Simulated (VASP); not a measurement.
# ZnSe in VASP: single point with PBE+D3(BJ)

Aim: the single point of ZnSe with PBE+D3(BJ).

Program: VASP 6.6.1. These are calculated values, not measurements. Logs are shortened: lines on timing, memory, paths and dates and some standing lists are left out, and cuts for length are marked.

### 1 The cell of the first run

The cell holds a slab with vacuum, 16 atoms: a = 7.997 Å, b = 7.997 Å, c = 23.663 Å, α = 90.00°, β = 90.00°, γ = 120.00°.

### 2 Single point, PBE+D3(BJ)

File INCAR:

```
SYSTEM = ZnSe
PREC = Accurate
ENCUT = 400
EDIFF = 1E-6
ISMEAR = 0
SIGMA = 0.05
LREAL = .FALSE.
LASPH = .TRUE.
NELM = 120
ALGO = Normal
ISIF = 2
LWAVE = .FALSE.
LCHARG = .FALSE.
LDIPOL = .TRUE.
IDIPOL = 3
DIPOL = 0.5 0.5 0.415
GGA = PE
IVDW = 12
NBANDS = 86
GGA_COMPAT = .FALSE.
NELMDL = -8
```

File KPOINTS:

```
Automatic mesh
0
G
  2 2 1
  0 0 0
```

File POSCAR:

```
ZnSe
1.0
    7.9972834977      0.0000000000      0.0000000000
   -3.9986417489      6.9258506703      0.0000000000
    0.0000000000      0.0000000000     23.6630966454
Se Zn
8 8
Direct
    0.5000000000      0.0000000000      0.3380791669
    0.5000000000      0.5000000000      0.3380791669
    0.0000000000      0.0000000000      0.3380791669
    0.0000000000      0.5000000000      0.3380791669
    0.6567220054      0.8339093219      0.4902072393
    0.6799568363      0.3549642541      0.4817984453
    0.1766677554      0.8270773842      0.4896260677
    0.1799633314      0.3620990245      0.4849148695
    0.1666666667      0.8333333333      0.3725725107
    0.1666666667      0.3333333333      0.3725725107
    0.6666666667      0.8333333333      0.3725725107
    0.6666666667      0.3333333333      0.3725725107
    0.3448382396      0.6853801084      0.4343289069
    0.3327000107      0.1698041481      0.4881628018
    0.8513796144      0.7012241472      0.4576359581
    0.8408776964      0.1715717226      0.4712892602
```

Potentials or basis: VASP PAW PBE potentials, release 64 (Se, Zn).

Run with:

```sh
> cat potpaw_PBE.64/Se/POTCAR potpaw_PBE.64/Zn/POTCAR > POTCAR
> mpirun -np 1 vasp_std > vasp.out
```

OUTCAR:

```text
SYSTEM = ZnSe
   PREC = Accurate
   ENCUT = 400
   EDIFF = 1E-6
   ISMEAR = 0
   LREAL = .FALSE.
   LASPH = .TRUE.
   NELM = 120
   ISIF = 2
   GGA = PE
   IVDW = 12
   NELMDL = -8
 IVDW          = 12

 ion  position               nearest neighbor table
   1  0.500  0.000  0.338-   9 2.45  12 2.45  11 2.45
   2  0.500  0.500  0.338-  10 2.45  11 2.45  12 2.45
   3  0.000  0.000  0.338-  11 2.45  10 2.45   9 2.45
   4  0.000  0.500  0.338-  12 2.45   9 2.45  10 2.45
   5  0.657  0.834  0.490-  16 2.38  15 2.41  13 2.53  11 2.78
   6  0.680  0.355  0.482-  16 2.40  14 2.41  15 2.47  12 2.59
   7  0.177  0.827  0.490-  14 2.38  15 2.39  13 2.52   9 2.77
   8  0.180  0.362  0.485-  16 2.38  14 2.40  13 2.54  10 2.67
   9  0.167  0.833  0.373-   1 2.45   4 2.45   3 2.45  13 2.69   7 2.77  15 2.98
  10  0.167  0.333  0.373-   2 2.45   3 2.45   4 2.45   8 2.67  13 2.84
  11  0.667  0.833  0.373-   3 2.45   2 2.45   1 2.45  13 2.67   5 2.78  15 2.99
  12  0.667  0.333  0.373-   4 2.45   1 2.45   2 2.45   6 2.59
  13  0.345  0.685  0.434-   7 2.52   5 2.53   8 2.54  11 2.67   9 2.69  10 2.84
  14  0.333  0.170  0.488-   7 2.38   8 2.40   6 2.41
  15  0.851  0.701  0.458-   7 2.39   5 2.41   6 2.47   9 2.98  11 2.99
  16  0.841  0.172  0.471-   8 2.38   5 2.38   6 2.40

  LATTYP: Found a hexagonal cell.
 ALAT       =     7.9972834977
 C/A-ratio  =     2.9588918102

  Lattice vectors:

 A1 = (   7.9972834977,   0.0000000000,   0.0000000000)
 A2 = (  -3.9986417489,   6.9258506703,   0.0000000000)
 A3 = (   0.0000000000,   0.0000000000,  23.6630966454)

Analysis of symmetry for initial positions (statically):
=====================================================================
 Subroutine PRICEL returns:
 Original cell was already a primitive cell.

 Routine SETGRP: Setting up the symmetry group for a
 hexagonal supercell.

 Subroutine GETGRP returns: Found  1 space group operations
 (whereof  1 operations were pure point group operations)
 out of a pool of 24 trial point group operations.

The static configuration has the point symmetry C_1 .

Analysis of symmetry for dynamics (positions and initial velocities):
=====================================================================
 Subroutine PRICEL returns:
 Original cell was already a primitive cell.

 Routine SETGRP: Setting up the symmetry group for a
 hexagonal supercell.

 Subroutine GETGRP returns: Found  1 space group operations
 (whereof  1 operations were pure point group operations)
 out of a pool of 24 trial point group operations.

The dynamic configuration has the point symmetry C_1 .

 Subroutine INISYM returns: Found  1 space group operations
 (whereof  1 operations are pure point group operations),
 and found     1 'primitive' translations

----------------------------------------------------------------------------------------

                                     Primitive cell

  volume of cell :    1310.6514

  direct lattice vectors                    reciprocal lattice vectors
     7.997283498  0.000000000  0.000000000     0.125042460  0.072193298  0.000000000
    -3.998641749  6.925850670  0.000000000     0.000000000  0.144386596  0.000000000
     0.000000000  0.000000000 23.663096645     0.000000000  0.000000000  0.042259896

  length of vectors
     7.997283498  7.997283498 23.663096645     0.144386596  0.144386596  0.042259896

  position of ions in fractional coordinates (direct lattice)
     0.500000000  0.000000000  0.338079167
     0.500000000  0.500000000  0.338079167
     0.000000000  0.000000000  0.338079167
     0.000000000  0.500000000  0.338079167
     0.656722005  0.833909322  0.490207239
     0.679956836  0.354964254  0.481798445
[... 8 lines left out ...]
     0.851379614  0.701224147  0.457635958
     0.840877696  0.171571723  0.471289260

  ion indices of the primitive-cell ions
   primitive index   ion index
                 1           1
                 2           2
                 3           3
                 4           4
                 5           5
                 6           6
[... 8 lines left out ...]
                15          15
                16          16

----------------------------------------------------------------------------------------

 KPOINTS: Automatic mesh

Automatic generation of k-mesh.
 Grid dimensions read from file:
 generate k-points for:    2    2    1

 Generating k-lattice:

  Cartesian coordinates                     Fractional coordinates (reciprocal lattice)
     0.062521230  0.036096649  0.000000000     0.500000000  0.000000000  0.000000000
     0.000000000  0.072193298  0.000000000     0.000000000  0.500000000  0.000000000
     0.000000000  0.000000000  0.042259896     0.000000000  0.000000000  1.000000000

  Length of vectors
     0.072193298  0.072193298  0.042259896

  Shift w.r.t. Gamma in fractional coordinates (k-lattice)
     0.000000000  0.000000000  0.000000000

 Subroutine IBZKPT returns following result:
 ===========================================

 Found      4 irreducible k-points:

 Following reciprocal coordinates:
            Coordinates               Weight
  0.000000  0.000000  0.000000      1.000000
  0.500000  0.000000  0.000000      1.000000
  0.000000  0.500000  0.000000      1.000000
  0.500000  0.500000  0.000000      1.000000
   k-points           NKPTS =      4   k-points in BZ     NKDIM =      4   number of bands    NBANDS=     86
   number of dos      NEDOS =    301   number of ions     NIONS =     16
   total plane-waves  NPLWV = 466560
   dimension x,y,z NGX =    54 NGY =   54 NGZ =  160
   dimension x,y,z NGXF=   108 NGYF=  108 NGZF=  320
   ions per type =               8   8
   NGX,Y,Z   is equivalent  to a cutoff of  11.23, 11.23, 11.24 a.u.
   NGXF,Y,Z  is equivalent  to a cutoff of  22.45, 22.45, 22.48 a.u.
 SYSTEM =  ZnSe
   PREC   = accura    normal or accurate (medium, high low for compatibility)
   ISTART =      0    job   : 0-new  1-cont  2-samecut
   ICHARG =      2    charge: 1-file 2-atom 10-const
   ISPIN  =      1    spin polarized calculation?
   LNONCOLLINEAR =      F non collinear calculations
   LSORBIT =      F    spin-orbit coupling
   LASPH  =      T    aspherical Exc in radial PAW
   ENCUT  =  400.0 eV  29.40 Ry    5.42 a.u.  13.04 13.04 38.59*2*pi/ulx,y,z
   NELM   =    120;   NELMIN=  2; NELMDL= -8     # of ELM steps
   EDIFF  = 0.1E-05   stopping-criterion for ELM
   LREAL  =      F    real-space projection
   EDIFFG = 0.1E-04   stopping-criterion for IOM
   NSW    =      0    number of steps for IOM
   IBRION =     -1    ionic relax: 0-MD 1-quasi-New 2-CG
   NFREE  =      0    steps in history (QN), initial steepest desc. (CG)
   ISIF   =      2    stress and relaxation
   ISYM   =      2    0-nonsym 1-usesym 2-fastsym
   POTIM  = 0.5000    time-step for ionic-motion
   TEBEG  =    0.0;   TEEND  =   0.0 temperature during run
   PSTRESS=    0.0 pullay stress
   NELECT =     144.0000    total number of electrons
   NUPDOWN=      -1.0000    fix difference up-down
   EMIN   =  10.00;   EMAX   =-10.00  energy-range for DOS
   EFERMI =   0.00;   METHOD = LEGACY
   ISMEAR =     0;   SIGMA  =   0.05  broadening in eV -4-tet -1-fermi 0-gaus
   EFERMI_NEDOS =   21; number of points for ismear=-14 and -15
   IALGO  =     38    algorithm
   IMIX   =      4    mixing-type and parameters
     AMIX     =   0.40;   BMIX     =  1.00
     AMIX_MAG =   1.60;   BMIX_MAG =  1.00
  volume/ion in A,a.u.               =      81.92       552.79
  Fermi-wavevector in a.u.,A,eV,Ry     =   0.784091  1.481718  8.364849  0.614799
  Thomas-Fermi vector in A             =   1.888153
   LORBIT       =      0    0 simple, 1 ext, 2 COOP (PROOUT), +10 PAW based schemes
   GGA     = PE    functional components
   LHFCALC =     F    Hartree Fock is set to
   AEXX    =    0.0000 exact exchange contribution
   IVDW    =    12    specifies the selected vdW correction
   LEPSILON=     F    determine dielectric tensor
   LRPA    =     F    only Hartree local field effects (RPA)
 non-spin polarized calculation
 Gauss-broadening in eV      SIGMA  =   0.05
  energy-cutoff  :      400.00
  volume of cell :     1310.65
 maximum number of plane-waves:     23808
 NGX is ok and might be reduce to    54

 number of electron     143.9999888 magnetization

 dipolmoment           0.000000      0.000000     -0.382587 electrons x Angstroem

 Free energy of the ion-electron system (eV)
  ---------------------------------------------------
  ext. energy  EPLUGINS =         0.00000000
  ---------------------------------------------------
  free energy    TOTEN  =       -44.31250388 eV

  energy without entropy =      -44.31250388  energy(sigma->0) =      -44.31250388

 E-fermi :  -3.2420     XC(G=0):  -3.0694

 val. band max:       -3.4688379503   @ k =   0.0000   0.0000   0.0000
 cond. band min:      -2.4974572423   @ k =   0.0000   0.0000   0.0000
 fundamental gap:      0.9713807080
 Fermi energy:        -3.2420452569

 k-point     1 :       0.0000    0.0000    0.0000
  band No.  band energies     occupation
      1     -16.9539      2.00000
      2     -16.3401      2.00000
      3     -16.3036      2.00000
      4     -16.2795      2.00000
      5     -15.7960      2.00000
      6     -15.2649      2.00000
[... 76 lines left out ...]
     83       0.3793      0.00000
     84       0.8832      0.00000

 k-point     2 :       0.5000    0.0000    0.0000
  band No.  band energies     occupation
      1     -16.6622      2.00000
      2     -16.6532      2.00000
      3     -16.3127      2.00000
      4     -16.3067      2.00000
      5     -15.5500      2.00000
      6     -15.5104      2.00000
[... 76 lines left out ...]
     83       1.5851      0.00000
     84       1.6413      0.00000

 k-point     3 :       0.0000    0.5000    0.0000
  band No.  band energies     occupation
      1     -16.6896      2.00000
      2     -16.6205      2.00000
      3     -16.3236      2.00000
      4     -16.3022      2.00000
      5     -15.5507      2.00000
      6     -15.5076      2.00000
[... 76 lines left out ...]
     83       1.1317      0.00000
     84       1.5416      0.00000

 k-point     4 :       0.5000    0.5000    0.0000
  band No.  band energies     occupation
      1     -16.6878      2.00000
      2     -16.6207      2.00000
      3     -16.3398      2.00000
      4     -16.2871      2.00000
      5     -15.5725      2.00000
      6     -15.4744      2.00000
[... 76 lines left out ...]
     83       1.4223      0.00000
     84       1.5951      0.00000
 [bands above 84 left out]

------------------------ aborting loop because EDIFF is reached ----------------------------------------

 vacuum level on the upper side and lower side of the slab       (xc-potential included)        -0.722         0.503

 Edisp (eV)   -3.74431

 E8    (eV) :    -1.6516

  FORCE on cell =-STRESS in cart. coord.  units (eV):
  Direction    XX          YY          ZZ          XY          YZ          ZX
  --------------------------------------------------------------------------------------
  -------------------------------------------------------------------------------------
  Total      -0.89258    -2.77387    -1.35427     0.18860     0.11861    -0.02839
  in kB      -1.09111    -3.39085    -1.65550     0.23055     0.14499    -0.03470
  external pressure =       -2.05 kB  Pullay stress =        0.00 kB

 VOLUME and BASIS-vectors are now :
 -----------------------------------------------------------------------------
  energy-cutoff  :      400.00
  volume of cell :     1310.65
      direct lattice vectors                 reciprocal lattice vectors
     7.997283498  0.000000000  0.000000000     0.125042460  0.072193298  0.000000000
    -3.998641749  6.925850670  0.000000000     0.000000000  0.144386596  0.000000000
     0.000000000  0.000000000 23.663096645     0.000000000  0.000000000  0.042259896

 POSITION                                       TOTAL-FORCE (eV/Angst)
 -----------------------------------------------------------------------------------
      3.99864      0.00000      8.00000         0.014546     -0.234016      0.236717
      1.99932      3.46293      8.00000        -0.120489      0.155608      0.160966
      0.00000      0.00000      8.00000        -0.021825     -0.142766      0.362308
     -1.99932      3.46293      8.00000         0.107338      0.119154      0.225663
      1.91749      5.77553     11.59982        -0.020781     -0.001226     -0.043275
      4.01843      2.45843     11.40084        -0.108521     -0.079247      0.138488
[... 8 lines left out ...]
      4.00478      4.85657     10.82908        -0.108522      0.030164      0.022920
      6.03868      1.18828     11.15216        -0.008509     -0.083854      0.012001
 -----------------------------------------------------------------------------------
    total drift:                                0.004421     -0.001297      0.017861

  FREE ENERGIE OF THE ION-ELECTRON SYSTEM (eV)
  ---------------------------------------------------
  free  energy   TOTEN  =       -48.0568120929 eV

  energy  without entropy=      -48.0568120929  energy(sigma->0) =      -48.05681209

 vacuum level on the upper side and lower side of the slab         1.269         2.528
```

It took 28 min on 1 thread of Oxide Virtual Turin-like, shared host; peak memory 0.91 GiB.

Results:

```yaml
Free_energy: -48.0568 eV
Largest_force: 0.533 eV/Å
Band_gap_on_the_k_mesh: 0.97 eV
Dispersion_energy_per_atom: -0.234 eV
```

Forces in eV/Å, atoms in the order of the input:
```
Se   0.015 -0.234  0.237
Se  -0.120  0.156  0.161
Se  -0.022 -0.143  0.362
Se   0.107  0.119  0.226
Se  -0.021 -0.001 -0.043
Se  -0.109 -0.079  0.138
Se   0.012  0.085  0.150
Se   0.129 -0.078  0.167
Zn  -0.258  0.221 -0.359
Zn   0.089 -0.251 -0.181
Zn   0.280  0.142 -0.431
Zn  -0.097 -0.035 -0.027
Zn   0.118  0.052  0.007
Zn  -0.006  0.100 -0.442
Zn  -0.109  0.030  0.023
Zn  -0.009 -0.084  0.012
```

Levels at points of the mesh, in eV from the valence-band top:
```csv
k point,band 69,band 70,band 71,band 72,band 73,band 74,band 75,band 76
"(0.00, 0.00, 0.00)",-0.88,-0.84,-0.02,0.00,0.97,1.30,1.81,2.22
"(0.50, 0.00, 0.00)",-0.73,-0.70,-0.60,-0.56,1.78,2.23,2.70,2.91
"(0.00, 0.50, 0.00)",-0.73,-0.72,-0.61,-0.57,2.00,2.27,2.55,3.07
"(0.50, 0.50, 0.00)",-0.75,-0.67,-0.62,-0.55,1.90,2.11,2.75,3.00
```

Caveat: the k points lie up to 0.45 Å⁻¹ apart.
